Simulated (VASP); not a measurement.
# AcSi2Ni2 (I4/mmm) in VASP: single point with PBE

Aim: the single point of AcSi2Ni2 with PBE.

Everything below comes from runs of VASP 6.6.1. Logs are shortened: lines on timing, memory, paths and dates and some standing lists are left out, and cuts for length are marked.

### 1 The cell of the first run

Symmetry: I4/mmm, No. 139, tetragonal system. The conventional cell has a = 4.374 Å, b = 4.374 Å, c = 12.124 Å, α = 90.00°, β = 90.00°, γ = 90.00°. Within 4.9 Å of Ac (site symmetry 4/mmm) lie 10 Si at 3.73 to 3.98 Å and 8 Ni at 3.74 Å and 4 Ac at 4.37 Å. Ni (site symmetry -4m2) has 4 Si at 2.39 Å and 4 Ni at 3.09 Å within 3.2 Å. Within 3.2 Å of Si (site symmetry 4mm) lie 4 Ni at 2.39 Å.

### 2 Single point, PBE, collinear spin, ferromagnetic start

The input, INCAR:

```
SYSTEM = AcSi2Ni2
ALGO = Normal
EDIFF = 1E-7
ENCUT = 520
GGA = PE
ISIF = 2
ISMEAR = 0
ISPIN = 2
LASPH = .True.
LCHARG = .False.
LMAXMIX = 6
LORBIT = 11
LREAL = .False.
LWAVE = .False.
MAGMOM = 0 0.23 0.23 0 0
NBANDS = 32
NELM = 150
PREC = Accurate
SIGMA = 0.05
```

The input, KPOINTS:

```
k-points
0
Gamma
  6 6 6
  0 0 0
```

The input, POSCAR:

```
AcSi2Ni2
1.0
   -2.1871167918      2.1871167918      6.0619571172
    2.1871167918     -2.1871167918      6.0619571172
    2.1871167918      2.1871167918     -6.0619571172
Ac Ni Si
1 2 2
Direct
    0.0000000000      0.0000000000      0.0000000000
    0.7500000000      0.2500000000      0.5000000000
    0.2500000000      0.7500000000      0.5000000000
    0.3286242727      0.3286242727      0.0000000000
    0.6713757273      0.6713757273      0.0000000000
```

Potentials or basis: VASP PAW PBE potentials, release 64 (Ac, Ni, Si).

Started as:

```console
$ cat potpaw_PBE.64/Ac/POTCAR potpaw_PBE.64/Ni/POTCAR potpaw_PBE.64/Si/POTCAR > POTCAR
$ mpirun -np 1 vasp_std > vasp.out
```

OUTCAR:

```text
SYSTEM = AcSi2Ni2
   EDIFF = 1E-7
   ENCUT = 520
   GGA = PE
   ISIF = 2
   ISMEAR = 0
   ISPIN = 2
   LASPH = .True.
   LORBIT = 11
   LREAL = .False.
   NELM = 150
   PREC = Accurate

 ion  position               nearest neighbor table
   1  0.000  0.000  0.000-
   2  0.750  0.250  0.500-   4 2.39   5 2.39   4 2.39   5 2.39
   3  0.250  0.750  0.500-   4 2.39   5 2.39   4 2.39   5 2.39
   4  0.329  0.329  0.000-   2 2.39   3 2.39   3 2.39   2 2.39
   5  0.671  0.671  0.000-   3 2.39   2 2.39   2 2.39   3 2.39

  LATTYP: Found a body centered tetragonal cell.
 ALAT       =     4.3742335836
 C/A-ratio  =     2.7716659393

  Lattice vectors:

 A1 = (  -2.1871167918,   2.1871167918,   6.0619571172)
 A2 = (   2.1871167918,  -2.1871167918,   6.0619571172)
 A3 = (   2.1871167918,   2.1871167918,  -6.0619571172)

Analysis of symmetry for initial positions (statically):
=====================================================================
 Subroutine PRICEL returns:
 Original cell was already a primitive cell.

 Routine SETGRP: Setting up the symmetry group for a
 body centered tetragonal supercell.

 Subroutine GETGRP returns: Found 16 space group operations
 (whereof 16 operations were pure point group operations)
 out of a pool of 16 trial point group operations.

The static configuration has the point symmetry D_4h.

Analysis of symmetry for dynamics (positions and initial velocities):
=====================================================================
 Subroutine PRICEL returns:
 Original cell was already a primitive cell.

 Routine SETGRP: Setting up the symmetry group for a
 body centered tetragonal supercell.

 Subroutine GETGRP returns: Found 16 space group operations
 (whereof 16 operations were pure point group operations)
 out of a pool of 16 trial point group operations.

The dynamic configuration has the point symmetry D_4h.

Analysis of structural, dynamic, and magnetic symmetry:
=====================================================================
 Subroutine PRICEL returns:
 Original cell was already a primitive cell.

 Routine SETGRP: Setting up the symmetry group for a
 body centered tetragonal supercell.

 Subroutine GETGRP returns: Found 16 space group operations
 (whereof 16 operations were pure point group operations)
 out of a pool of 16 trial point group operations.

The overall configuration has the point symmetry D_4h.

[... 137 lines left out ...]
  energy-cutoff  :      520.00
  volume of cell :      115.99
 maximum number of plane-waves:      3152
 NGX is ok and might be reduce to    54
   NGX = 25   NGY = 25   NGZ = 25

 number of electron      38.9999999 magnetization      -0.0216648

 number of electron      38.9999999 magnetization       0.0000337

 Free energy of the ion-electron system (eV)
  ---------------------------------------------------
  ext. energy  EPLUGINS =         0.00000000
  ---------------------------------------------------
  free energy    TOTEN  =       -27.81597412 eV

  energy without entropy =      -27.81105391  energy(sigma->0) =      -27.81351401

 E-fermi :   5.9229     XC(G=0):  -9.9187

 val. band max:        5.8819599730   @ k =  -0.1667  -0.1667   0.1667
 cond. band min:       5.9412360484   @ k =   0.5000   0.1667   0.0000
 fundamental gap:      0.0592760754
 Fermi energy:         5.9228540967

 spin component 1

 k-point     1 :       0.0000    0.0000    0.0000
  band No.  band energies     occupation
      1     -30.0430      1.00000
      2      -9.6477      1.00000
      3      -9.5485      1.00000
      4      -9.5485      1.00000
      5      -3.5741      1.00000
      6      -0.7924      1.00000
[... 805 lines left out ...]
     30      10.4849      0.00000
     31      10.5669      0.00000

 [... further k-points ...]

 spin component 2

 k-point     1 :       0.0000    0.0000    0.0000
  band No.  band energies     occupation
      1     -30.0430      1.00000
      2      -9.6477      1.00000
      3      -9.5485      1.00000
      4      -9.5485      1.00000
      5      -3.5741      1.00000
      6      -0.7924      1.00000
[... 805 lines left out ...]
     30      10.4849      0.00000
     31      10.5669      0.00000

 [... further k-points ...]

 [bands above 31 left out]

------------------------ aborting loop because EDIFF is reached ----------------------------------------

  FORCE on cell =-STRESS in cart. coord.  units (eV):
  Direction    XX          YY          ZZ          XY          YZ          ZX
  --------------------------------------------------------------------------------------
  -------------------------------------------------------------------------------------
  Total       -9.2608808     -9.2608808     -9.4391556      0.0000000     -0.0000000      0.0000000
  in kB     -127.9222459   -127.9222459   -130.3847885      0.0000000     -0.0000000      0.0000000
  external PRESSURE =    -128.7430934 kB  Pullay stress =       0.0000000 kB

 VOLUME and BASIS-vectors are now :
 -----------------------------------------------------------------------------
  energy-cutoff  :      520.00
  volume of cell :      115.99
      direct lattice vectors                 reciprocal lattice vectors
    -2.187116792  2.187116792  6.061957117     0.000000000  0.228611477  0.082481613
     2.187116792 -2.187116792  6.061957117     0.228611477  0.000000000  0.082481613
     2.187116792  2.187116792 -6.061957117     0.228611477  0.228611477  0.000000000

 POSITION                                       TOTAL-FORCE (eV/Angst)
 -----------------------------------------------------------------------------------
      0.00000      0.00000      0.00000         0.000000      0.000000     -0.000000
     -0.00000      2.18712      3.03098         0.000000      0.000000     -0.000000
      2.18712     -0.00000      3.03098         0.000000      0.000000     -0.000000
      0.00000      0.00000      3.98421         0.000000      0.000000      0.007253
      0.00000      0.00000      8.13970        -0.000000     -0.000000     -0.007253
 -----------------------------------------------------------------------------------
    total drift:                               -0.000000      0.000000      0.000000

  FREE ENERGIE OF THE ION-ELECTRON SYSTEM (eV)
  ---------------------------------------------------
  free  energy   TOTEN  =       -27.8159741229 eV

  energy  without entropy=      -27.8110539059  energy(sigma->0) =      -27.81351401

 total charge

# of ion       s       p       d       f       tot
--------------------------------------------------
    1        2.048   5.575   0.431   0.046   8.101
    2        0.443   0.403   8.381   0.000   9.228
    3        0.443   0.403   8.381   0.000   9.228
    4        0.781   0.786   0.000   0.000   1.567
    5        0.781   0.786   0.000   0.000   1.567
--------------------------------------------------
tot          4.497   7.954  17.193   0.046  29.690

 magnetization (x)

# of ion       s       p       d       f       tot
--------------------------------------------------
    1       -0.000   0.000  -0.000  -0.000  -0.000
    2       -0.000  -0.000   0.000   0.000   0.000
    3       -0.000  -0.000   0.000   0.000   0.000
    4        0.000   0.000   0.000   0.000   0.000
    5        0.000   0.000   0.000   0.000   0.000
--------------------------------------------------
tot          0.000   0.000   0.000  -0.000   0.000
```

Wall time 12 min (1 thread of Intel Xeon Platinum 8488C (Sapphire Rapids), shared host); peak memory 0.63 GiB.

Results:

- Free energy: -27.8160 eV
- Pressure: -12.9 GPa
- Largest force: 0.007 eV/Å
- Net moment: 0.00 μB per cell
- Valence electrons inside the program's atomic spheres: Ac 8.10; Ni 9.23; Si 1.57

Forces on the atoms (eV/Å):
```
Ac   0.000  0.000  0.000
Ni   0.000  0.000  0.000
Ni   0.000  0.000  0.000
Si   0.000  0.000  0.007
Si   0.000  0.000 -0.007
```

Levels at points of the mesh, in eV from the Fermi level:
Spin up:
| k point | band 15 | band 16 | band 17 | band 18 | band 19 | band 20 | band 21 | band 22 | band 23 | band 24 |
| --- | --- | --- | --- | --- | --- | --- | --- | --- | --- | --- |
| (0.00, 0.00, 0.00) | -1.48 | -1.10 | -1.10 | -1.01 | -1.00 | -0.09 | 1.60 | 2.26 | 2.26 | 2.54 |
| (0.50, 0.00, 0.00) | -1.81 | -1.73 | -1.19 | -1.11 | 0.37 | 0.50 | 1.12 | 1.23 | 1.99 | 2.41 |
| (0.50, 0.50, 0.00) | -1.56 | -1.44 | -1.44 | -1.12 | -0.82 | -0.78 | -0.23 | 0.29 | 2.70 | 3.45 |
| (0.50, 0.50, 0.50) | -1.54 | -1.00 | -0.91 | -0.91 | 0.06 | 0.28 | 0.58 | 1.57 | 2.13 | 2.13 |
Spin down:
```tsv
k point	band 15	band 16	band 17	band 18	band 19	band 20	band 21	band 22	band 23	band 24
(0.00, 0.00, 0.00)	-1.48	-1.10	-1.10	-1.01	-1.00	-0.09	1.60	2.26	2.26	2.54
(0.50, 0.00, 0.00)	-1.81	-1.73	-1.19	-1.11	0.37	0.50	1.12	1.23	1.99	2.41
(0.50, 0.50, 0.00)	-1.56	-1.44	-1.44	-1.12	-0.82	-0.78	-0.23	0.29	2.70	3.45
(0.50, 0.50, 0.50)	-1.54	-1.00	-0.91	-0.91	0.06	0.28	0.58	1.57	2.13	2.13
```

Caveat: the cell stands under tension; spin-orbit coupling is left out, which moves the levels of the heavy elements.
